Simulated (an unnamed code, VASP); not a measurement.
# Two plane-wave programs on Ir

POSCAR

```
Ir
1.0
    2.6922074120      0.0000000000      0.0000000000
   -1.3461037060      2.3315200110      0.0000000000
    0.0000000000      0.0000000000      4.3678042004
Ir
2
Direct
    0.3333333333      0.6666666667      0.2500000000
    0.6666666667      0.3333333333      0.7500000000
```

INCAR.step1

```
SYSTEM = Ir
PREC = Accurate
ENCUT = 620
ISMEAR = -1
SIGMA = 0.1
LREAL = .False.
LASPH = .True.
NELM = 120
NBANDS = 24
GGA = PE
ALGO = Normal
EDIFF = 1E-5
LWAVE = .True.
LCHARG = .False.
GGA_COMPAT = .False.
```

The input INCAR.step2:

```
SYSTEM = Ir
PREC = Accurate
ENCUT = 620
EDIFF = 1E-6
ISMEAR = -1
SIGMA = 0.1
LREAL = .False.
LASPH = .True.
NELM = 120
ALGO = Normal
ISIF = 2
LWAVE = .False.
LCHARG = .False.
METAGGA = R2SCAN
LMIXTAU = .True.
NBANDS = 24
ISTART = 1
GGA_COMPAT = .False.
```

File KPOINTS:

```
Automatic mesh
0
Gamma
  15 15 8
  0 0 0
```

Input for the unnamed code:

```yaml
crystal:
  lattice:
    - [2.692207412, 0.0, 0.0]
    - [-1.346103706, 2.331520011, 0.0]
    - [0.0, 0.0, 4.3678042004]
  atoms:
    - { symbol: Ir, position: [0.3333333333, 0.6666666667, 0.25] }
    - { symbol: Ir, position: [0.6666666667, 0.3333333333, 0.75] }
hamiltonian:
  xc: r2scan
  pseudopotentials:
    kind: paw
    paw:
      Ir: "pseudopotentials/Ir.paw"
basis:
  ecutwfc: 500
  fft_grid_basis: typed
kpoints:
  mp_grid: { grid: [15, 15, 8], shift: [0, 0, 0] }
magnetization:
  spin_polarized: false
scf:
  occupations: { method: fermi_dirac, width: 0.1 }
  lower_state_search: "off"
output:
  stress: true
```

Alike in both runs: task single point; functional r2SCAN; k mesh 15 × 15 × 8; occupations fermi-dirac, width 0.1 eV; no spin polarisation.

|  | VASP | unnamed code |
| --- | --- | --- |
| version | VASP 6.6.1 | unnamed code |
| potentials or method | VASP PAW PBE potentials, release 64 (Ir_sv_GW) | plane waves (500 eV) with PAW, scalar-relativistic |
| plane-wave cutoff (eV) | 620 | 500 |
| valence electrons in the cell | 34 | 34 |

The unnamed code gave:

| Property | Result |
| --- | --- |
| pressure (GPa) | 16.7 |

Question: What did VASP give for the same quantities?

Answer: Pressure (GPa): 15.7.

VASP's potentials were made for PBE, not for r2SCAN.

Neither program's run includes spin-orbit coupling.

Time and hardware:

|  | unnamed code | VASP |
| --- | --- | --- |
| wall time | 8.1 s | not given |
| run on | 1 thread | 1 core |
| processor | Intel Xeon Platinum 8259CL (Skylake/Cascade Lake) | Intel Xeon Platinum 8488C (Sapphire Rapids) |
| launch command | `dft run input.yaml --threads 1 --pin off --max-ram 3584MiB --backend cpu --events-out ev --progress --plain --runs-dir out` | `mpirun -np 1 vasp_std > vasp.out` |

Each run was timed once on a shared host, so it is rough. A time includes anything else that the run computed. The unnamed code was a development build. These times show the scale of the cost.
